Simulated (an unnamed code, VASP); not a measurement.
## Two plane-wave programs on LiTaO2

```xyz
4
Lattice="3.0553 0.0000 0.0000 0.0000 3.0879 0.0000 0.0000 0.0000 5.3433" Properties=species:S:1:pos:R:3 pbc="T T T"
Li    1.5276    1.5440    2.6717
Ta    0.0000    0.0000    0.0000
O     0.0000    1.5440    1.2968
O     0.0000    1.5440    4.0465
```

Change from the starting cell: species swapped into the CuAgO2 type (Pmmm, No. 47).

Alike in both runs: functional PBE; k mesh 16 × 16 × 10; occupations gaussian, width 0.1 eV; no spin polarisation.

The unnamed code relaxed the structure, and its values are those at the end. VASP's run is a single point on that final structure, the one shown.

|  | VASP | unnamed code |
| --- | --- | --- |
| version | VASP 6.6.1 | unnamed code |
| potentials or method | VASP PAW PBE potentials, release 64 (Li_sv, Ta_pv, O) | scalar-relativistic, plane waves, PAW |
| plane-wave cutoff (eV) | 520 | 420 |
| valence electrons in the cell | 26 | 28 |

VASP gave:

```
gap on the k mesh at the Fermi level (eV) : none
rms of the force components (eV/Å)        : 0.028
```

**Question.** Which values does the unnamed code return?

**Answer.** gap on the k mesh at the Fermi level (eV): none; rms of the force components (eV/Å): 0.000.

A gap of «none» marks a metal or a gap that the smearing closes. The functional is the same, so the differences come from potentials, cutoffs and numerics. VASP's potentials hold 26 valence electrons a cell and the unnamed code's 28, so a difference there can come from the potentials and not from the codes.

Neither program's run includes spin-orbit coupling. Noted on VASP's run: the cutoff is under 1.25 times that of the potentials, so the pressure is a little rough.

Time and hardware:

- unnamed code: 78 s of wall time on 1 thread of an Intel Xeon Platinum 8259CL (Skylake/Cascade Lake), started by `dft run input.yaml --threads 1 --pin off --max-ram 2560MiB --backend cpu --events-out ev --progress --plain --runs-dir out`.

Each run was timed once on a shared host, so it is rough. The unnamed code's time covers its whole relaxation, of 2 steps. The unnamed code was a development build. These times show the scale of the cost.
